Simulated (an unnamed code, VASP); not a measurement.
# Two plane-wave programs on MnGe5

```xyz
6
Lattice="5.1876 0.0000 0.0000 -2.5938 4.4926 0.0000 0.0000 0.0000 5.2616" Properties=species:S:1:pos:R:3 pbc="T T T"
Mn    0.0000    0.0000    0.0000
Ge    2.5938    0.0000    2.6308
Ge    1.2969    2.2463    2.6308
Ge   -1.2969    2.2463    2.6308
Ge    0.0000    2.9950    0.0000
Ge    2.5938    1.4975    0.0000
```

Alike in both runs: functional PBE; k mesh 4 × 4 × 4; occupations gaussian, width 0.2 eV; collinear spin.

The unnamed code relaxed the structure, and its values are those at the end. VASP's run is a single point on that final structure, the one shown.

|  | VASP | unnamed code |
| --- | --- | --- |
| version | VASP 6.6.1 | unnamed code |
| potentials or method | VASP PAW PBE potentials, release 64 (Mn_pv, Ge_d) | scalar-relativistic, plane waves, PAW |
| plane-wave cutoff (eV) | 500 | 420 |
| valence electrons in the cell | 83 | 85 |

```csv
,VASP,unnamed code,unnamed code less VASP
gap on the k mesh at the Fermi level (eV),none,none,-
pressure (GPa),0.2,0.3,+0.15
net moment per atom (μB),0.67,0.68,+0.001
size of the moment on the site where the two differ most (μB),4.01,4.13,+0.117
```

Site moments also hang on the region over which each program counts them. A gap of «none» marks a metal or a gap that the smearing closes. VASP's potentials hold 83 valence electrons a cell and the unnamed code's 85, so a difference there can come from the potentials and not from the codes.

Cost of the runs:

|  | unnamed code | VASP |
| --- | --- | --- |
| wall time | 102 s | not given |
| run on | 1 thread | 1 core |
| processor | Arm Neoverse V2 | virtual AMD Turin |
| launch command | `dft run input.yaml --threads 1 --pin off --max-ram 2560MiB --backend cpu --events-out ev --progress --plain --runs-dir out` | `mpirun -np 1 vasp_std > vasp.out` |

Each time is that of a single run on a host shared with other jobs, which can slow it. The unnamed code's time covers its whole relaxation, of 8 steps. The unnamed code was a development build.
